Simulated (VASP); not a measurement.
Input of a VASP 6.6.1 run:

File INCAR:

```
SYSTEM = SrFe2As2
ALGO = Fast
EDIFF = 1E-6
ENCUT = 520
GGA = CA
ISIF = 2
ISMEAR = -1
LASPH = .True.
LCHARG = .False.
LREAL = .False.
LWAVE = .False.
NBANDS = 26
NELM = 100
PREC = Accurate
SIGMA = 0.15
```

The input KPOINTS:

```
k-points
0
Gamma
  14 14 14
  0 0 0
```

Contents of POSCAR:

```
SrFe2As2
1.0
   -1.9353200319      1.9353200319      5.6190922379
    1.9353200319     -1.9353200319      5.6190922379
    1.9353200319      1.9353200319     -5.6190922379
Sr Fe As
1 2 2
Direct
    0.0000000000      0.0000000000      0.0000000000
    0.2500000000      0.7500000000      0.5000000000
    0.7500000000      0.2500000000      0.5000000000
    0.3550387849      0.3550387849      0.0000000000
    0.6449612151      0.6449612151      0.0000000000
```

Potentials or basis: VASP PAW LDA potentials, release 64 (Sr_sv, Fe, As).

Command:

```sh
$ cat potpaw_LDA.64/Sr_sv/POTCAR potpaw_LDA.64/Fe/POTCAR potpaw_LDA.64/As/POTCAR > POTCAR
$ mpirun -np 1 vasp_std > vasp.out
```

Question: Predict the largest force.

Answer: 0.042 eV/Å.

Question: What does it give for the band gap on the k mesh?

Answer: Zero (bands 18 and 19 overlap by 1.01 eV).

Stress tensor (GPa, compression positive):
```
0.77 0.00 0.00
0.00 0.77 0.00
0.00 0.00 0.42
```

Caveat: the run has no spin polarisation. Spin polarisation is off, so any magnetic state and its effect on volume and gap are missing.

Time and hardware: the LDA single point behind this (5 atoms in its input) took 38 min (wall time) on one MPI rank of Intel Xeon Platinum 8259CL (Skylake/Cascade Lake). The host was shared, so the time is rough.
